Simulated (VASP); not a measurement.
**Si2Mo: single point with PBE**

The system is Si2Mo.

```
Si Mo
1.0
     3.19272    0.00000    0.00000
     0.00000    3.19272    0.00000
     0.00000    0.00000    8.10921
Si Mo
4 2
Direct
  0.00000 0.00000 0.33553
  0.50000 0.50000 0.16447
  0.50000 0.50000 0.83553
  0.00000 0.00000 0.66447
  0.00000 0.00000 0.00000
  0.50000 0.50000 0.50000
```

This cell differs from its parent crystal: uniaxial strain along c: +3.0 %.

| Quantity | Value |
| --- | --- |
| Program | VASP 6.6.1 |
| Task | single point |
| Functional | PBE |
| Potentials or basis | VASP PAW PBE potentials, release 64 (Si, Mo_sv) |
| Cutoff | 520 eV |
| k mesh | 12 × 12 × 6 |
| Occupations | gaussian, width 0.1 eV |
| Spin | no spin polarisation |
| Dipole correction | no |
| Further INCAR settings | ALGO = Normal; EDIFF = 1e-06; NBANDS = 31 |

The pressure is -3.0 GPa and the largest force is 0.032 eV/Å. The band gap on the k mesh is zero (bands 22 and 23 overlap by 0.81 eV).

Forces on the atoms (eV/Å):
```
Si   0.000  0.000  0.032
Si   0.000  0.000 -0.032
Si   0.000  0.000  0.032
Si   0.000  0.000 -0.032
Mo   0.000  0.000  0.000
Mo   0.000  0.000  0.000
```

Stress tensor (GPa, compression positive):
```
  1.37   0.00   0.00
  0.00   1.37   0.00
  0.00   0.00 -11.63
```

Levels at points of the mesh, in eV from the Fermi level:
```tsv
k point	band 20	band 21	band 22	band 23	band 24	band 25
(0.00, 0.00, 0.00)	-0.70	-0.35	-0.35	0.41	0.51	3.10
(0.50, 0.00, 0.00)	-2.42	-0.64	-0.64	1.71	1.71	3.06
(0.50, 0.50, 0.00)	-3.28	-1.30	-1.30	2.26	2.26	2.42
(0.00, 0.00, 0.50)	-1.99	0.46	0.46	1.61	1.61	1.61
(0.50, 0.00, 0.50)	-2.46	-0.50	-0.50	2.17	2.17	3.15
(0.50, 0.50, 0.50)	-2.25	-2.25	-2.25	-0.05	-0.05	2.26
```

It took 74 s on 1 thread of Intel(R) Xeon(R) 6975P-C (Granite Rapids) (shared host), peak memory 0.33 GiB.

Caveat: the cell differs from its parent crystal (uniaxial strain along c: +3.0 %); the stress differs along the axes, from -12 to 1 GPa.
